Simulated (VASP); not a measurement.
# CaInH (Pmmm) in VASP: single point with PBE

Aim: the single point of CaInH with PBE.

Everything below comes from runs of VASP 6.6.1. Logs are shortened: lines on timing, memory, paths and dates and some standing lists are left out, and cuts for length are marked.

**1. The cell of the first run**

Symmetry: Pmmm, No. 47, orthorhombic system. Conventional cell: a = 3.837 Å, b = 4.043 Å, c = 5.247 Å, α = 90.00°, β = 90.00°, γ = 90.00°. Ca (site symmetry mmm) has 4 In at 3.25 Å and 8 H at 3.83 Å and 4 Ca at 3.84 to 4.04 Å within 4.3 Å. In (site symmetry mmm) has 2 H at 2.02 Å within 2.7 Å. H (site symmetry mmm) has 2 In at 2.02 Å within 2.7 Å.

The cell was generated, and may not be a known phase.

**2. Single point, PBE**

Contents of INCAR:

```
SYSTEM = CaInH
ALGO = Normal
EDIFF = 1E-6
ENCUT = 500
GGA = PE
GGA_COMPAT = .False.
ISIF = 2
ISMEAR = 0
LASPH = .True.
LCHARG = .False.
LREAL = .False.
LWAVE = .False.
NBANDS = 19
NELM = 120
PREC = Accurate
SIGMA = 0.1
```

Contents of KPOINTS:

```
k-points
0
Gamma
  6 6 4
  0 0 0
```

Contents of POSCAR:

```
CaInH
1.0
    3.8373007674      0.0000000000      0.0000000000
    0.0000000000      5.2469342960      0.0000000000
    0.0000000000      0.0000000000      4.0433453064
Ca In H
1 1 1
Direct
    0.0000000000      0.0000000000      0.0000000000
    0.5000000000      0.5000000000      0.0000000000
    0.5000000000      0.5000000000      0.5000000000
```

Potentials or basis: VASP PAW PBE potentials, release 64 (Ca_sv, In_d, H).

Run with:

```sh
$ cat potpaw_PBE.64/Ca_sv/POTCAR potpaw_PBE.64/In_d/POTCAR potpaw_PBE.64/H/POTCAR > POTCAR
$ mpirun -np 1 vasp_std > vasp.out
```

OUTCAR:

```text
SYSTEM = CaInH
   EDIFF = 1E-6
   ENCUT = 500
   GGA = PE
   ISIF = 2
   ISMEAR = 0
   LASPH = .True.
   LREAL = .False.
   NELM = 120
   PREC = Accurate

 ion  position               nearest neighbor table
   1  0.000  0.000  0.000-   2 3.25   2 3.25   2 3.25   2 3.25
   2  0.500  0.500  0.000-   3 2.02   3 2.02   1 3.25   1 3.25   1 3.25   1 3.25
   3  0.500  0.500  0.500-   2 2.02   2 2.02

  LATTYP: Found a simple orthorhombic cell.
 ALAT       =     3.8373007674
 B/A-ratio  =     1.0536951757
 C/A-ratio  =     1.3673502845

  Lattice vectors:

 A1 = (  -3.8373007674,   0.0000000000,   0.0000000000)
 A2 = (   0.0000000000,   0.0000000000,   4.0433453064)
 A3 = (   0.0000000000,   5.2469342960,   0.0000000000)

Analysis of symmetry for initial positions (statically):
=====================================================================
 Subroutine PRICEL returns:
 Original cell was already a primitive cell.

 Routine SETGRP: Setting up the symmetry group for a
 simple orthorhombic supercell.

 Subroutine GETGRP returns: Found  8 space group operations
 (whereof  8 operations were pure point group operations)
 out of a pool of  8 trial point group operations.

The static configuration has the point symmetry D_2h.

Analysis of symmetry for dynamics (positions and initial velocities):
=====================================================================
 Subroutine PRICEL returns:
 Original cell was already a primitive cell.

 Routine SETGRP: Setting up the symmetry group for a
 simple orthorhombic supercell.

 Subroutine GETGRP returns: Found  8 space group operations
 (whereof  8 operations were pure point group operations)
 out of a pool of  8 trial point group operations.

The dynamic configuration has the point symmetry D_2h.

 Subroutine INISYM returns: Found  8 space group operations
 (whereof  8 operations are pure point group operations),
 and found     1 'primitive' translations

----------------------------------------------------------------------------------------

                                     Primitive cell

  volume of cell :      81.4090

  direct lattice vectors                    reciprocal lattice vectors
     3.837300767  0.000000000  0.000000000     0.260599849  0.000000000  0.000000000
     0.000000000  5.246934296  0.000000000     0.000000000  0.190587483  0.000000000
[... 86 lines left out ...]
   NELM   =    120;   NELMIN=  2; NELMDL= -5     # of ELM steps
   EDIFF  = 0.1E-05   stopping-criterion for ELM
   LREAL  =      F    real-space projection
   EDIFFG = 0.1E-04   stopping-criterion for IOM
   NSW    =      0    number of steps for IOM
   IBRION =     -1    ionic relax: 0-MD 1-quasi-New 2-CG
   NFREE  =      0    steps in history (QN), initial steepest desc. (CG)
   ISIF   =      2    stress and relaxation
   ISYM   =      2    0-nonsym 1-usesym 2-fastsym
   POTIM  = 0.5000    time-step for ionic-motion
   TEBEG  =    0.0;   TEEND  =   0.0 temperature during run
   PSTRESS=    0.0 pullay stress
   NELECT =      24.0000    total number of electrons
   NUPDOWN=      -1.0000    fix difference up-down
   EMIN   =  10.00;   EMAX   =-10.00  energy-range for DOS
   EFERMI =   0.00;   METHOD = LEGACY
   ISMEAR =     0;   SIGMA  =   0.10  broadening in eV -4-tet -1-fermi 0-gaus
   EFERMI_NEDOS =   21; number of points for ismear=-14 and -15
   IALGO  =     38    algorithm
   IMIX   =      4    mixing-type and parameters
     AMIX     =   0.40;   BMIX     =  1.00
     AMIX_MAG =   1.60;   BMIX_MAG =  1.00
  volume/ion in A,a.u.               =      27.14       183.12
  Fermi-wavevector in a.u.,A,eV,Ry     =   1.089568  2.058986 16.152281  1.187159
  Thomas-Fermi vector in A             =   2.225774
   LORBIT       =      0    0 simple, 1 ext, 2 COOP (PROOUT), +10 PAW based schemes
   GGA     = PE    functional components
   LHFCALC =     F    Hartree Fock is set to
   AEXX    =    0.0000 exact exchange contribution
   IVDW    =     0    specifies the selected vdW correction
   LEPSILON=     F    determine dielectric tensor
   LRPA    =     F    only Hartree local field effects (RPA)
 non-spin polarized calculation
 Gauss-broadening in eV      SIGMA  =   0.10
  energy-cutoff  :      500.00
  volume of cell :       81.41
 maximum number of plane-waves:      2094
 NGX is ok and might be reduce to    28

 number of electron      23.9999993 magnetization

 Free energy of the ion-electron system (eV)
  ---------------------------------------------------
  ext. energy  EPLUGINS =         0.00000000
  ---------------------------------------------------
  free energy    TOTEN  =        -7.16124578 eV

  energy without entropy =       -7.15356733  energy(sigma->0) =       -7.15740656

 E-fermi :   2.8679     XC(G=0):  -8.1272

 val. band max:        2.8419630742   @ k =   0.0000   0.0000   0.0000
 cond. band min:       2.8718940239   @ k =   0.0000   0.1667   0.5000
 fundamental gap:      0.0299309497
 Fermi energy:         2.8678552573

 k-point     1 :       0.0000    0.0000    0.0000
  band No.  band energies     occupation
      1     -39.2364      2.00000
      2     -20.3493      2.00000
      3     -20.1720      2.00000
      4     -20.1128      2.00000
      5     -11.3309      2.00000
      6     -11.2059      2.00000
[... 505 lines left out ...]
      6     -11.2158      2.00000
[... 11 lines left out ...]
     18       7.1477      0.00000
     19       7.4877      0.00000

 [... further k-points ...]

------------------------ aborting loop because EDIFF is reached ----------------------------------------

  FORCE on cell =-STRESS in cart. coord.  units (eV):
  Direction    XX          YY          ZZ          XY          YZ          ZX
  --------------------------------------------------------------------------------------
  -------------------------------------------------------------------------------------
  Total       -0.0299956      0.0329686     -0.0356934      0.0000000      0.0000000      0.0000000
  in kB       -0.5903316      0.6488415     -0.7024669      0.0000000      0.0000000      0.0000000
  external PRESSURE =      -0.2146524 kB  Pullay stress =       0.0000000 kB

 VOLUME and BASIS-vectors are now :
 -----------------------------------------------------------------------------
  energy-cutoff  :      500.00
  volume of cell :       81.41
      direct lattice vectors                 reciprocal lattice vectors
     3.837300767  0.000000000  0.000000000     0.260599849  0.000000000  0.000000000
     0.000000000  5.246934296  0.000000000     0.000000000  0.190587483  0.000000000
     0.000000000  0.000000000  4.043345306     0.000000000  0.000000000  0.247319960

 POSITION                                       TOTAL-FORCE (eV/Angst)
 -----------------------------------------------------------------------------------
      0.00000      0.00000      0.00000         0.000000      0.000000      0.000000
      1.91865      2.62347      0.00000         0.000000      0.000000      0.000000
      1.91865      2.62347      2.02167         0.000000      0.000000      0.000000
 -----------------------------------------------------------------------------------
    total drift:                                0.000000      0.000000      0.000000

  FREE ENERGIE OF THE ION-ELECTRON SYSTEM (eV)
  ---------------------------------------------------
  free  energy   TOTEN  =        -7.1612457808 eV

  energy  without entropy=       -7.1535673315  energy(sigma->0) =       -7.15740656
```

Wall time 77 s (1 thread of Intel Xeon (Emerald Rapids), shared host); peak memory 0.23 GiB.

Results:

| Property | Result |
| --- | --- |
| Free energy | -7.1612 eV |
| Pressure | 0.0 GPa |
| Band gap on the k mesh | zero (bands 12 and 13 overlap by 1.62 eV) |

Levels at points of the mesh, in eV from the Fermi level:
```tsv
k point	band 10	band 11	band 12	band 13	band 14	band 15
(0.00, 0.00, 0.00)	-7.29	-0.45	-0.03	0.69	1.54	2.95
(0.50, 0.00, 0.00)	-6.04	-2.26	-0.36	1.15	1.60	2.15
(0.00, 0.50, 0.00)	-6.88	-2.99	1.06	1.62	1.95	2.03
(0.50, 0.50, 0.00)	-6.03	-1.29	-0.86	0.38	1.54	2.57
(0.00, 0.00, 0.50)	-5.21	-4.82	1.14	1.21	1.54	1.69
(0.50, 0.00, 0.50)	-4.29	-3.46	-1.12	0.22	1.22	1.81
(0.00, 0.50, 0.50)	-4.75	-4.60	-1.56	0.47	2.23	2.28
(0.50, 0.50, 0.50)	-4.15	-3.59	-0.12	0.54	0.55	1.35
```

Caveat: the k points lie up to 0.39 Å⁻¹ apart, too coarse for converged energies and pressures of a metal; spin-orbit coupling is left out, which moves the levels of the heavy elements.

The gap in the log of VASP goes by the Fermi energy; the results here count the filled bands.